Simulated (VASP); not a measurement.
# Be2Ge (Fm-3m) in VASP: further runs, part 2 of 2

VASP 6.6.1.

**3. Single point, PBE**

File INCAR:

```
  ALGO = Normal
  EDIFF = 1E-6
  ENCUT = 600
  GGA = PE
  GGA_COMPAT = F
  ISIF = 2
  ISMEAR = 1
  LASPH = T
  LCHARG = F
  LREAL = F
  LWAVE = F
  NBANDS = 16
  NELM = 120
  PREC = Accurate
  SIGMA = 0.001
```

File KPOINTS:

```
k-points
0
Gamma
  6 6 6
```

File POSCAR:

```
Be2Ge
1.0
    0.0000000000      2.6783040144      2.6783040144
    2.6783040144      0.0000000000      2.6783040144
    2.6783040144      2.6783040144      0.0000000000
Ge Be
1 2
Direct
    0.0000000000      0.0000000000      0.0000000000
    0.2500000000      0.2500000000      0.2500000000
    0.7500000000      0.7500000000      0.7500000000
```

Potentials or basis: VASP PAW PBE potentials, release 64 (Ge_d, Be).

Launch:

```
cat potpaw_PBE.64/Ge_d/POTCAR potpaw_PBE.64/Be/POTCAR > POTCAR
mpirun -np 1 vasp_std > vasp.out
```

OUTCAR:

```text
EDIFF = 1E-6
   ENCUT = 600
   GGA = PE
   ISIF = 2
   ISMEAR = 1
   LASPH = T
   LREAL = F
   NELM = 120
   PREC = Accurate

 ion  position               nearest neighbor table
   1  0.000  0.000  0.000-   3 2.32   3 2.32   3 2.32   2 2.32   3 2.32   2 2.32   2 2.32   2 2.32

   2  0.250  0.250  0.250-   1 2.32   1 2.32   1 2.32   1 2.32
   3  0.750  0.750  0.750-   1 2.32   1 2.32   1 2.32   1 2.32

  LATTYP: Found a face centered cubic cell.
 ALAT       =     5.3566080288

  Lattice vectors:

 A1 = (   0.0000000000,   2.6783040144,   2.6783040144)
 A2 = (   2.6783040144,   0.0000000000,   2.6783040144)
 A3 = (   2.6783040144,   2.6783040144,   0.0000000000)

Analysis of symmetry for initial positions (statically):
=====================================================================
 Subroutine PRICEL returns:
 Original cell was already a primitive cell.

 Routine SETGRP: Setting up the symmetry group for a
 face centered cubic supercell.

 Subroutine GETGRP returns: Found 48 space group operations
 (whereof 48 operations were pure point group operations)
 out of a pool of 48 trial point group operations.

The static configuration has the point symmetry O_h .

Analysis of symmetry for dynamics (positions and initial velocities):
=====================================================================
 Subroutine PRICEL returns:
 Original cell was already a primitive cell.

 Routine SETGRP: Setting up the symmetry group for a
 face centered cubic supercell.

 Subroutine GETGRP returns: Found 48 space group operations
 (whereof 48 operations were pure point group operations)
 out of a pool of 48 trial point group operations.

The dynamic configuration has the point symmetry O_h .

 Subroutine INISYM returns: Found 48 space group operations
 (whereof 48 operations are pure point group operations),
 and found     1 'primitive' translations

----------------------------------------------------------------------------------------

                                     Primitive cell

  volume of cell :      38.4246

  direct lattice vectors                    reciprocal lattice vectors
     0.000000000  2.678304014  2.678304014    -0.186685304  0.186685304  0.186685304
     2.678304014  0.000000000  2.678304014     0.186685304 -0.186685304  0.186685304
     2.678304014  2.678304014  0.000000000     0.186685304  0.186685304 -0.186685304

  length of vectors
     3.787693861  3.787693861  3.787693861     0.323348432  0.323348432  0.323348432

  position of ions in fractional coordinates (direct lattice)
     0.000000000  0.000000000  0.000000000
     0.250000000  0.250000000  0.250000000
     0.750000000  0.750000000  0.750000000

  ion indices of the primitive-cell ions
   primitive index   ion index
                 1           1
                 2           2
                 3           3

----------------------------------------------------------------------------------------

 KPOINTS: k-points

Automatic generation of k-mesh.
 Grid dimensions read from file:
 generate k-points for:    6    6    6

 Generating k-lattice:

  Cartesian coordinates                     Fractional coordinates (reciprocal lattice)
    -0.031114217  0.031114217  0.031114217     0.166666667  0.000000000  0.000000000
     0.031114217 -0.031114217  0.031114217     0.000000000  0.166666667  0.000000000
     0.031114217  0.031114217 -0.031114217     0.000000000  0.000000000  0.166666667

  Length of vectors
     0.053891405  0.053891405  0.053891405

  Shift w.r.t. Gamma in fractional coordinates (k-lattice)
     0.000000000  0.000000000  0.000000000

 Subroutine IBZKPT returns following result:
 ===========================================

 Found     16 irreducible k-points:

 Following reciprocal coordinates:
            Coordinates               Weight
  0.000000  0.000000  0.000000      1.000000
  0.166667  0.000000  0.000000      8.000000
  0.333333  0.000000  0.000000      8.000000
  0.500000  0.000000  0.000000      4.000000
  0.166667  0.166667  0.000000      6.000000
  0.333333  0.166667  0.000000     24.000000
[... 8 lines left out ...]
 -0.333333  0.333333  0.166667     24.000000
 -0.333333  0.500000  0.166667     12.000000
   k-points           NKPTS =     16   k-points in BZ     NKDIM =     16   number of bands    NBANDS=     16
   number of dos      NEDOS =    301   number of ions     NIONS =      3
   total plane-waves  NPLWV =  27000
   dimension x,y,z NGX =    30 NGY =   30 NGZ =   30
   dimension x,y,z NGXF=    60 NGYF=   60 NGZF=   60
   ions per type =               1   2
   NGX,Y,Z   is equivalent  to a cutoff of  13.17, 13.17, 13.17 a.u.
   NGXF,Y,Z  is equivalent  to a cutoff of  26.33, 26.33, 26.33 a.u.
 SYSTEM =  unknown system
   PREC   = accura    normal or accurate (medium, high low for compatibility)
   ISTART =      0    job   : 0-new  1-cont  2-samecut
   ICHARG =      2    charge: 1-file 2-atom 10-const
   ISPIN  =      1    spin polarized calculation?
   LNONCOLLINEAR =      F non collinear calculations
   LSORBIT =      F    spin-orbit coupling
   LASPH  =      T    aspherical Exc in radial PAW
   ENCUT  =  600.0 eV  44.10 Ry    6.64 a.u.   7.56  7.56  7.56*2*pi/ulx,y,z
   NELM   =    120;   NELMIN=  2; NELMDL= -5     # of ELM steps
   EDIFF  = 0.1E-05   stopping-criterion for ELM
   LREAL  =      F    real-space projection
   EDIFFG = 0.1E-04   stopping-criterion for IOM
   NSW    =      0    number of steps for IOM
   IBRION =     -1    ionic relax: 0-MD 1-quasi-New 2-CG
   NFREE  =      0    steps in history (QN), initial steepest desc. (CG)
   ISIF   =      2    stress and relaxation
   ISYM   =      2    0-nonsym 1-usesym 2-fastsym
   POTIM  = 0.5000    time-step for ionic-motion
   TEBEG  =    0.0;   TEEND  =   0.0 temperature during run
   PSTRESS=    0.0 pullay stress
   NELECT =      18.0000    total number of electrons
   NUPDOWN=      -1.0000    fix difference up-down
   EMIN   =  10.00;   EMAX   =-10.00  energy-range for DOS
   EFERMI =   0.00;   METHOD = LEGACY
   ISMEAR =     1;   SIGMA  =   0.00  broadening in eV -4-tet -1-fermi 0-gaus
   EFERMI_NEDOS =   21; number of points for ismear=-14 and -15
   IALGO  =     38    algorithm
   IMIX   =      4    mixing-type and parameters
     AMIX     =   0.40;   BMIX     =  1.00
     AMIX_MAG =   1.60;   BMIX_MAG =  1.00
  volume/ion in A,a.u.               =      12.81        86.43
  Fermi-wavevector in a.u.,A,eV,Ry     =   1.271440  2.402673 21.994622  1.616559
  Thomas-Fermi vector in A             =   2.404373
   LORBIT       =      0    0 simple, 1 ext, 2 COOP (PROOUT), +10 PAW based schemes
   GGA     = PE    functional components
   LHFCALC =     F    Hartree Fock is set to
   AEXX    =    0.0000 exact exchange contribution
   IVDW    =     0    specifies the selected vdW correction
   LEPSILON=     F    determine dielectric tensor
   LRPA    =     F    only Hartree local field effects (RPA)
 non-spin polarized calculation
 Methfessel and Paxton  Order N= 1 SIGMA  =   0.00
  energy-cutoff  :      600.00
  volume of cell :       38.42
 maximum number of plane-waves:      1303
   NGX = 15   NGY = 15   NGZ = 15

 number of electron      18.0000014 magnetization

 Free energy of the ion-electron system (eV)
  ---------------------------------------------------
  ext. energy  EPLUGINS =         0.00000000
  ---------------------------------------------------
  free energy    TOTEN  =       -11.27493119 eV

  energy without entropy =      -11.27493119  energy(sigma->0) =      -11.27493119

 E-fermi :   6.5760     XC(G=0): -10.3835

 val. band max:        6.5201493995   @ k =   0.5000   0.5000   0.0000
 cond. band min:       6.6402052840   @ k =   0.5000   0.5000   0.0000
 fundamental gap:      0.1200558845
 Fermi energy:         6.5760407597

 k-point     1 :       0.0000    0.0000    0.0000
  band No.  band energies     occupation
      1     -18.2487      2.00000
      2     -18.2487      2.00000
      3     -18.2487      2.00000
      4     -18.2015      2.00000
      5     -18.2015      2.00000
      6      -6.2219      2.00000
[... 8 lines left out ...]
     15      13.3056      0.00000
     16      13.3056      0.00000
[... 267 lines left out ...]
 k-point    16 :      -0.3333    0.5000    0.1667
  band No.  band energies     occupation
      1     -18.2461      2.00000
      2     -18.2345      2.00000
      3     -18.2286      2.00000
      4     -18.2071      2.00000
      5     -18.1970      2.00000
      6      -3.0576      2.00000
[... 8 lines left out ...]
     15      15.9989      0.00000
     16      18.4260      0.00000

------------------------ aborting loop because EDIFF is reached ----------------------------------------

  FORCE on cell =-STRESS in cart. coord.  units (eV):
  Direction    XX          YY          ZZ          XY          YZ          ZX
  --------------------------------------------------------------------------------------
  -------------------------------------------------------------------------------------
  Total        0.2013846      0.2013846      0.2013846     -0.0000000      0.0000000     -0.0000000
  in kB        8.3970601      8.3970601      8.3970601     -0.0000000      0.0000000     -0.0000000
  external PRESSURE =       8.3970601 kB  Pullay stress =       0.0000000 kB

 VOLUME and BASIS-vectors are now :
 -----------------------------------------------------------------------------
  energy-cutoff  :      600.00
  volume of cell :       38.42
      direct lattice vectors                 reciprocal lattice vectors
     0.000000000  2.678304014  2.678304014    -0.186685304  0.186685304  0.186685304
     2.678304014  0.000000000  2.678304014     0.186685304 -0.186685304  0.186685304
     2.678304014  2.678304014  0.000000000     0.186685304  0.186685304 -0.186685304

 POSITION                                       TOTAL-FORCE (eV/Angst)
 -----------------------------------------------------------------------------------
      0.00000      0.00000      0.00000         0.000000      0.000000     -0.000000
      1.33915      1.33915      1.33915        -0.000000     -0.000000      0.000000
      4.01746      4.01746      4.01746        -0.000000      0.000000     -0.000000
 -----------------------------------------------------------------------------------
    total drift:                                0.000000     -0.000000     -0.000000

  FREE ENERGIE OF THE ION-ELECTRON SYSTEM (eV)
  ---------------------------------------------------
  free  energy   TOTEN  =       -11.2749311880 eV

  energy  without entropy=      -11.2749311880  energy(sigma->0) =      -11.27493119
```

stdout:

```text
POSCAR found type information on POSCAR GeBe
 POSCAR found :  2 types and       3 ions
 scaLAPACK will be used
 LDA part: xc-table for (Slater+PW92), standard interpolation
 POSCAR, INCAR and KPOINTS ok, starting setup
 FFT: planning ... GRIDC
 FFT: planning ... GRID_SOFT
 FFT: planning ... GRID
 WAVECAR not read
 entering main loop
```

Run time: 15 s. Hardware: 1 thread of Intel Xeon 8481C, shared host; peak memory 0.17 GiB.

What came out:

```
Free energy            : -11.2749 eV
Pressure               : 0.8 GPa
Band gap on the k mesh : zero (bands 9 and 10 overlap by 0.60 eV)
```

Caveat: the structure was generated, so it needn't be the stable form of Be2Ge.

**4. Single point, HF**

POSCAR is that of step 3.

File INCAR.step1:

```
SYSTEM = Be2Ge
  ALGO = Normal
  EDIFF = 1E-5
  ENCUT = 520
  GGA = PE
  GGA_COMPAT = .False.
  ISIF = 2
  ISMEAR = -1
  LASPH = .True.
  LCHARG = .False.
  LREAL = .False.
  LWAVE = .True.
  NBANDS = 16
  NELM = 120
  PREC = Accurate
  SIGMA = 0.02
```

File INCAR.step2:

```
SYSTEM = Be2Ge
  AEXX = 1.0
  AGGAC = 0.0
  ALDAC = 0.0
  ALGO = Normal
  EDIFF = 1E-6
  ENCUT = 520
  GGA = PE
  GGA_COMPAT = .False.
  ISIF = 2
  ISMEAR = -1
  ISTART = 1
  LASPH = .True.
  LCHARG = .False.
  LHFCALC = .True.
  LREAL = .False.
  LWAVE = .False.
  NBANDS = 16
  NELM = 120
  PREC = Accurate
  PRECFOCK = Normal
  SIGMA = 0.02
```

File KPOINTS:

```
k-points
0
Gamma
  4 4 4
  0 0 0
```

Potentials or basis: VASP PAW PBE potentials, release 64 (Ge_d, Be).

Launch:

```
cat potpaw_PBE.64/Ge_d/POTCAR potpaw_PBE.64/Be/POTCAR > POTCAR
cp INCAR.step1 INCAR
mpirun -np 1 vasp_std > vasp.out
cp INCAR.step2 INCAR
mpirun -np 1 vasp_std > vasp.out
```

OUTCAR:

```text
SYSTEM = Be2Ge
   AEXX = 1.0
   EDIFF = 1E-6
   ENCUT = 520
   GGA = PE
   ISIF = 2
   ISMEAR = -1
   ISTART = 1
   LASPH = .True.
   LHFCALC = .True.
   LREAL = .False.
   NELM = 120
   PREC = Accurate
   PRECFOCK = Normal

 ion  position               nearest neighbor table
   1  0.000  0.000  0.000-   3 2.32   3 2.32   3 2.32   2 2.32   3 2.32   2 2.32   2 2.32   2 2.32

[... 337 lines left out ...]
------------------------ aborting loop because EDIFF is reached ----------------------------------------

  FORCE on cell =-STRESS in cart. coord.  units (eV):
  Direction    XX          YY          ZZ          XY          YZ          ZX
  --------------------------------------------------------------------------------------
  -------------------------------------------------------------------------------------
  Total        1.7304934      1.7304934      1.7304934     -0.0000000     -0.0000000     -0.0000000
  in kB       72.1557437     72.1557437     72.1557437     -0.0000000     -0.0000000     -0.0000000
  external PRESSURE =      72.1557437 kB  Pullay stress =       0.0000000 kB

 VOLUME and BASIS-vectors are now :
 -----------------------------------------------------------------------------
  energy-cutoff  :      520.00
  volume of cell :       38.42
      direct lattice vectors                 reciprocal lattice vectors
     0.000000000  2.678304014  2.678304014    -0.186685304  0.186685304  0.186685304
     2.678304014  0.000000000  2.678304014     0.186685304 -0.186685304  0.186685304
     2.678304014  2.678304014  0.000000000     0.186685304  0.186685304 -0.186685304

 POSITION                                       TOTAL-FORCE (eV/Angst)
 -----------------------------------------------------------------------------------
      0.00000      0.00000      0.00000         0.000000      0.000000     -0.000000
      1.33915      1.33915      1.33915         0.000000     -0.000000     -0.000000
      4.01746      4.01746      4.01746        -0.000000     -0.000000      0.000000
 -----------------------------------------------------------------------------------
    total drift:                               -0.000002     -0.000002     -0.000002

  FREE ENERGIE OF THE ION-ELECTRON SYSTEM (eV)
  ---------------------------------------------------
  free  energy   TOTEN  =       -13.8398427968 eV

  energy  without entropy=      -13.8398427968  energy(sigma->0) =      -13.83984280
```

OUTCAR.step1:

```text
SYSTEM = Be2Ge
   EDIFF = 1E-5
   ENCUT = 520
   GGA = PE
   ISIF = 2
[... 359 lines left out ...]
      0.00000      0.00000      0.00000        -0.000000     -0.000000     -0.000000
      1.33915      1.33915      1.33915        -0.000000      0.000000     -0.000000
      4.01746      4.01746      4.01746         0.000000     -0.000000      0.000000
 -----------------------------------------------------------------------------------
    total drift:                               -0.000000     -0.000000      0.000000

  FREE ENERGIE OF THE ION-ELECTRON SYSTEM (eV)
  ---------------------------------------------------
  free  energy   TOTEN  =       -11.1186479866 eV

  energy  without entropy=      -11.1178931097  energy(sigma->0) =      -11.11827055
```

It took 17 min on 1 thread of Intel Xeon 8481C, shared host; peak memory 0.16 GiB.

Results:

* Free energy: -13.8398 eV
* Pressure: 7.2 GPa
* Band gap on the k mesh: zero (bands 9 and 10 overlap by 2.17 eV)

Levels at points of the mesh, in eV from the Fermi level:
| k point | band 7 | band 8 | band 9 | band 10 | band 11 | band 12 |
| --- | --- | --- | --- | --- | --- | --- |
| (0.00, 0.00, 0.00) | 1.76 | 1.76 | 1.76 | 3.32 | 3.32 | 3.32 |
| (0.50, 0.00, 0.00) | -13.18 | -4.39 | -4.39 | 4.63 | 4.63 | 5.97 |
| (0.50, 0.50, 0.00) | -12.09 | -8.03 | -8.03 | -0.42 | 3.14 | 13.51 |

Caveat: the k points lie up to 0.51 Å⁻¹ apart, too coarse for converged energies and pressures of a metal; the structure was generated, so it needn't be the stable form of Be2Ge; the PAW data sets were made with another functional, which shifts forces and pressure a little.

**5. Summary**

| level | k mesh | cutoff (eV) | smearing | grid for exact exchange (PRECFOCK) | share of exact exchange | gap on the mesh (eV) | pressure (GPa) |
| --- | --- | --- | --- | --- | --- | --- | --- |
| PBE | 6 × 6 × 6 | 600 | fermi-dirac 0.001 eV | - | - | none | 0.8 |
| PBE | 6 × 6 × 6 | 600 | methfessel-paxton 0.001 eV | - | - | none | 0.8 |
| HF | 4 × 4 × 4 | 520 | fermi-dirac 0.02 eV | Normal | 1 | none | 7.2 |

Alike in all rows: task single point; potentials or basis VASP PAW PBE potentials, release 64 (Ge_d, Be); no spin polarisation; cell as given.

Caveats: some runs use coarse meshes; the structure was generated, so it needn't be the stable form of Be2Ge; the PAW data sets were made with another functional, which shifts forces and pressure a little (at least some runs).

Absolute energies hang on the potentials; compare differences alone.

The gap in the log of VASP goes by the Fermi energy; the results here count the filled bands.